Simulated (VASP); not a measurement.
# HfB in VASP: further runs

HfB is run at these levels: LDA; tasks: single point.

All numbers are computed with VASP 6.6.1; they aren't measurements. Logs are shortened: lines on timing, memory, paths and dates and some standing lists are left out, and cuts for length are marked.

## (1) The cell of the first run

It takes space group Fm-3m (No. 225, cubic). Conventional cell: a = 4.389 Å, b = 4.389 Å, c = 4.389 Å, α = 90.00°, β = 90.00°, γ = 90.00°. Hf (site symmetry m-3m) has 6 B at 2.19 Å within 2.9 Å. Within 2.9 Å of B (site symmetry m-3m) lie 6 Hf at 2.19 Å.

## (2) Single point, LDA (strain -0.050 along x and y, -0.050 along z)

Contents of INCAR:

```
PREC = Accurate
ENCUT = 500
EDIFF = 1E-6
ISMEAR = 0
SIGMA = 0.15
LREAL = F
LASPH = T
NELM = 120
ALGO = Normal
ISIF = 2
LWAVE = F
LCHARG = F
GGA = CA
NBANDS = 14
GGA_COMPAT = F
```

Contents of KPOINTS:

```
regular mesh
0
Gamma
  18 18 18
```

Contents of POSCAR:

```
HfB
1.0
    0.0000000000      2.1945000000      2.1945000000
    2.1945000000      0.0000000000      2.1945000000
    2.1945000000      2.1945000000      0.0000000000
Hf B
1 1
Direct
    0.5000000000      0.5000000000      0.5000000000
    0.0000000000      0.0000000000      0.0000000000
```

Potentials or basis: VASP PAW LDA potentials, release 64 (Hf_pv, B).

On the command line:

```console
> cat potpaw_LDA.64/Hf_pv/POTCAR potpaw_LDA.64/B/POTCAR > POTCAR
> mpirun -np 1 vasp_std > vasp.out
```

OUTCAR:

```text
PREC = Accurate
   ENCUT = 500
   EDIFF = 1E-6
   ISMEAR = 0
   LREAL = F
   LASPH = T
   NELM = 120
   ISIF = 2
   GGA = CA

 ion  position               nearest neighbor table
   1  0.500  0.500  0.500-   2 2.19   2 2.19   2 2.19   2 2.19   2 2.19   2 2.19
   2  0.000  0.000  0.000-   1 2.19   1 2.19   1 2.19   1 2.19   1 2.19   1 2.19

  LATTYP: Found a face centered cubic cell.
 ALAT       =     4.3890000000

  Lattice vectors:

 A1 = (   0.0000000000,   2.1945000000,   2.1945000000)
 A2 = (   2.1945000000,   0.0000000000,   2.1945000000)
 A3 = (   2.1945000000,   2.1945000000,   0.0000000000)

Analysis of symmetry for initial positions (statically):
=====================================================================
 Subroutine PRICEL returns:
 Original cell was already a primitive cell.

 Routine SETGRP: Setting up the symmetry group for a
 face centered cubic supercell.

 Subroutine GETGRP returns: Found 48 space group operations
 (whereof 48 operations were pure point group operations)
 out of a pool of 48 trial point group operations.

The static configuration has the point symmetry O_h .

Analysis of symmetry for dynamics (positions and initial velocities):
=====================================================================
 Subroutine PRICEL returns:
 Original cell was already a primitive cell.

 Routine SETGRP: Setting up the symmetry group for a
 face centered cubic supercell.

 Subroutine GETGRP returns: Found 48 space group operations
 (whereof 48 operations were pure point group operations)
 out of a pool of 48 trial point group operations.

The dynamic configuration has the point symmetry O_h .

 Subroutine INISYM returns: Found 48 space group operations
 (whereof 48 operations are pure point group operations),
 and found     1 'primitive' translations

----------------------------------------------------------------------------------------

                                     Primitive cell

  volume of cell :      21.1367

  direct lattice vectors                    reciprocal lattice vectors
     0.000000000  2.194500000  2.194500000    -0.227842333  0.227842333  0.227842333
     2.194500000  0.000000000  2.194500000     0.227842333 -0.227842333  0.227842333
     2.194500000  2.194500000  0.000000000     0.227842333  0.227842333 -0.227842333

  length of vectors
     3.103491663  3.103491663  3.103491663     0.394634497  0.394634497  0.394634497

  position of ions in fractional coordinates (direct lattice)
     0.500000000  0.500000000  0.500000000
     0.000000000  0.000000000  0.000000000

  ion indices of the primitive-cell ions
   primitive index   ion index
[... 87 lines left out ...]
   EMIN   =  10.00;   EMAX   =-10.00  energy-range for DOS
   EFERMI =   0.00;   METHOD = LEGACY
   ISMEAR =     0;   SIGMA  =   0.15  broadening in eV -4-tet -1-fermi 0-gaus
   EFERMI_NEDOS =   21; number of points for ismear=-14 and -15
   IALGO  =     38    algorithm
   IMIX   =      4    mixing-type and parameters
     AMIX     =   0.40;   BMIX     =  1.00
     AMIX_MAG =   1.60;   BMIX_MAG =  1.00
  volume/ion in A,a.u.               =      10.57        71.32
  Fermi-wavevector in a.u.,A,eV,Ry     =   1.392228  2.630929 26.372156  1.938299
  Thomas-Fermi vector in A             =   2.515991
   LORBIT       =      0    0 simple, 1 ext, 2 COOP (PROOUT), +10 PAW based schemes
   GGA     = CA    functional components
   LHFCALC =     F    Hartree Fock is set to
   AEXX    =    0.0000 exact exchange contribution
   IVDW    =     0    specifies the selected vdW correction
   LEPSILON=     F    determine dielectric tensor
   LRPA    =     F    only Hartree local field effects (RPA)
 non-spin polarized calculation
 Gauss-broadening in eV      SIGMA  =   0.15
  energy-cutoff  :      500.00
  volume of cell :       21.14
 maximum number of plane-waves:       548
   NGX = 11   NGY = 11   NGZ = 11

 number of electron      13.0000001 magnetization

 Free energy of the ion-electron system (eV)
  ---------------------------------------------------
  ext. energy  EPLUGINS =         0.00000000
  ---------------------------------------------------
  free energy    TOTEN  =       -17.91380643 eV

  energy without entropy =      -17.90284770  energy(sigma->0) =      -17.90832707

 E-fermi :   6.1556     XC(G=0): -13.1955

 val. band max:        6.1535619443   @ k =  -0.1667   0.1111   0.0000
 cond. band min:       6.1566562428   @ k =  -0.4444   0.3333   0.1111
 fundamental gap:      0.0030942985
 Fermi energy:         6.1556444922

 k-point     1 :       0.0000    0.0000    0.0000
  band No.  band energies     occupation
      1     -21.1854      2.00000
      2     -21.1854      2.00000
      3     -21.1854      2.00000
      4      -3.6865      2.00000
      5       8.4200      0.00000
      6       8.4200      0.00000
      7       8.4200      0.00000
      8      10.6030      0.00000
      9      10.6030      0.00000
     10      10.6030      0.00000
     11      10.9328      0.00000
     12      10.9328      0.00000
     13      18.5383      0.00000
     14      21.3301      0.00000
[... 377 lines left out ...]
      1     -21.8217      2.00000
      2     -21.2942      2.00000
      3     -21.2286      2.00000
      4      -1.7771      2.00000
      5       5.2785      2.00000
      6       5.9248      1.97048
      7       6.1526      1.02318
      8      10.0529      0.00000
      9      11.0278      0.00000
     10      12.2291      0.00000
     11      16.3865      0.00000
     12      18.0963      0.00000
     13      21.3528      0.00000
     14      21.7542      0.00000

 [... further k-points ...]

------------------------ aborting loop because EDIFF is reached ----------------------------------------

  FORCE on cell =-STRESS in cart. coord.  units (eV):
  Direction    XX          YY          ZZ          XY          YZ          ZX
  --------------------------------------------------------------------------------------
  -------------------------------------------------------------------------------------
  Total        9.7067535      9.7067535      9.7067535      0.0000000      0.0000000     -0.0000000
  in kB      735.7797535    735.7797535    735.7797535      0.0000000      0.0000000     -0.0000000
  external PRESSURE =     735.7797535 kB  Pullay stress =       0.0000000 kB

 VOLUME and BASIS-vectors are now :
 -----------------------------------------------------------------------------
  energy-cutoff  :      500.00
  volume of cell :       21.14
      direct lattice vectors                 reciprocal lattice vectors
     0.000000000  2.194500000  2.194500000    -0.227842333  0.227842333  0.227842333
     2.194500000  0.000000000  2.194500000     0.227842333 -0.227842333  0.227842333
     2.194500000  2.194500000  0.000000000     0.227842333  0.227842333 -0.227842333

 POSITION                                       TOTAL-FORCE (eV/Angst)
 -----------------------------------------------------------------------------------
      2.19450      2.19450      2.19450        -0.000000     -0.000000      0.000000
      0.00000      0.00000      0.00000         0.000000      0.000000     -0.000000
 -----------------------------------------------------------------------------------
    total drift:                               -0.000000     -0.000000      0.000000

  FREE ENERGIE OF THE ION-ELECTRON SYSTEM (eV)
  ---------------------------------------------------
  free  energy   TOTEN  =       -17.9138064319 eV

  energy  without entropy=      -17.9028477012  energy(sigma->0) =      -17.90832707
```

OSZICAR:

```text
N       E                     dE             d eps       ncg     rms          rms(c)
DAV:   1     0.218874490207E+02    0.21887E+02   -0.69351E+03  5516   0.860E+02
DAV:   2    -0.186142685699E+02   -0.40502E+02   -0.38528E+02  6822   0.196E+02
DAV:   3    -0.195254066740E+02   -0.91114E+00   -0.90718E+00  6948   0.205E+01
DAV:   4    -0.195275604531E+02   -0.21538E-02   -0.21535E-02  6360   0.124E+00
DAV:   5    -0.195275672456E+02   -0.67926E-05   -0.67930E-05  6940   0.624E-02    0.858E+01
DAV:   6    -0.180061908968E+02    0.15214E+01   -0.25647E+00  6924   0.979E+00    0.532E+01
DAV:   7    -0.179690720806E+02    0.37119E-01   -0.10845E+00  6884   0.596E+00    0.758E+00
DAV:   8    -0.179135149796E+02    0.55557E-01   -0.17165E-01  6216   0.265E+00    0.469E-01
DAV:   9    -0.179138086641E+02   -0.29368E-03   -0.43735E-03  6468   0.530E-01    0.169E-01
DAV:  10    -0.179138079652E+02    0.69890E-06   -0.42142E-05  6510   0.433E-02    0.122E-01
DAV:  11    -0.179138064781E+02    0.14871E-05   -0.72484E-06  6624   0.158E-02    0.934E-03
DAV:  12    -0.179138064319E+02    0.46143E-07   -0.18317E-07  3402   0.310E-03
   1 F= -.17913806E+02 E0= -.17908327E+02  d E =-.109587E-01
```

stdout:

```text
POSCAR found type information on POSCAR HfB
 POSCAR found :  2 types and       2 ions
 scaLAPACK will be used
 LDA part: xc-table for (Slater(with rela. corr.)+CA(PZ))
 , standard interpolation
 POSCAR, INCAR and KPOINTS ok, starting setup
 FFT: planning ... GRIDC
 FFT: planning ... GRID_SOFT
 FFT: planning ... GRID
 WAVECAR not read
 entering main loop
```

Wall time 32 s (1 thread of Intel Xeon 8481C, shared host); peak memory 0.17 GiB.

Results:

```yaml
Free_energy: -17.9138 eV
Pressure: 73.6 GPa
Band_gap_on_the_k_mesh: zero (an odd number of electrons rules out a gap without spin polarisation)
```

Caveat: the cell differs from its parent crystal (strain -0.050 along x and y, -0.050 along z); the cell stands under pressure; spin-orbit coupling is left out, which moves the levels of the heavy elements; an odd number of electrons without spin polarisation forces a metal; a magnetic or distorted state may lie lower.

## (3) Single point, LDA (strain -0.050 along x and y, +0.000 along z)

Contents of INCAR:

```
PREC     = Accurate       # precision mode
ENCUT    = 500            # plane-wave cutoff, eV
EDIFF    = 1E-6           # SCF threshold, eV
ISMEAR   = 0              # smearing method
SIGMA    = 0.15           # smearing width, eV
LREAL    = False          # projectors in reciprocal space
LASPH    = True           # aspherical terms in the spheres
NELM     = 120            # most SCF steps
ALGO     = Normal         # electronic algorithm
ISIF     = 2              # what is computed and relaxed
LWAVE    = False          # write WAVECAR
LCHARG   = False          # write CHGCAR
GGA      = CA             # functional
NBANDS   = 14             # bands
GGA_COMPAT= False
```

Contents of KPOINTS:

```
Automatic mesh
0
Gamma
  18 18 18
```

Contents of POSCAR:

```
HfB
1.0
    0.0000000000      2.1945000000      2.3100000000
    2.1945000000      0.0000000000      2.3100000000
    2.1945000000      2.1945000000      0.0000000000
Hf B
1 1
Direct
    0.5000000000      0.5000000000      0.5000000000
    0.0000000000      0.0000000000      0.0000000000
```

Potentials or basis: VASP PAW LDA potentials, release 64 (Hf_pv, B).

On the command line:

```console
> cat potpaw_LDA.64/Hf_pv/POTCAR potpaw_LDA.64/B/POTCAR > POTCAR
> mpirun -np 1 vasp_std > vasp.out
```

It took 48 s on 1 thread of Intel Xeon 8481C, shared host; peak memory 0.25 GiB.

Results (log left out):

| Property | Result |
| --- | --- |
| Free energy | -18.2697 eV |
| Pressure | 53.6 GPa |
| Band gap on the k mesh | zero (an odd number of electrons rules out a gap without spin polarisation) |

Stress tensor (GPa, compression positive):
```
64.81  0.00  0.00
 0.00 64.81  0.00
 0.00  0.00 31.21
```

Levels at points of the mesh, in eV from the Fermi level:
```tsv
k point	band 3	band 4	band 5	band 6	band 7	band 8	band 9	band 10	band 11	band 12
(0.00, 0.00, 0.00)	-27.62	-9.73	1.75	2.45	2.45	3.96	4.08	4.44	4.44	4.92
(0.50, 0.00, 0.00)	-27.71	-5.32	-3.33	-1.75	-1.53	6.92	7.37	8.47	9.14	14.86
(0.50, 0.50, 0.00)	-27.97	-7.00	-1.39	-0.87	3.11	3.11	6.83	8.70	8.70	10.65
(0.50, 0.00, 0.50)	-27.96	-6.90	-1.46	-0.13	2.49	2.90	6.80	8.27	9.08	11.06
```

Caveat: the cell differs from its parent crystal (strain -0.050 along x and y, +0.000 along z); the stress differs along the axes, from 31 to 65 GPa; spin-orbit coupling is left out, which moves the levels of the heavy elements; an odd number of electrons without spin polarisation forces a metal; a magnetic or distorted state may lie lower.
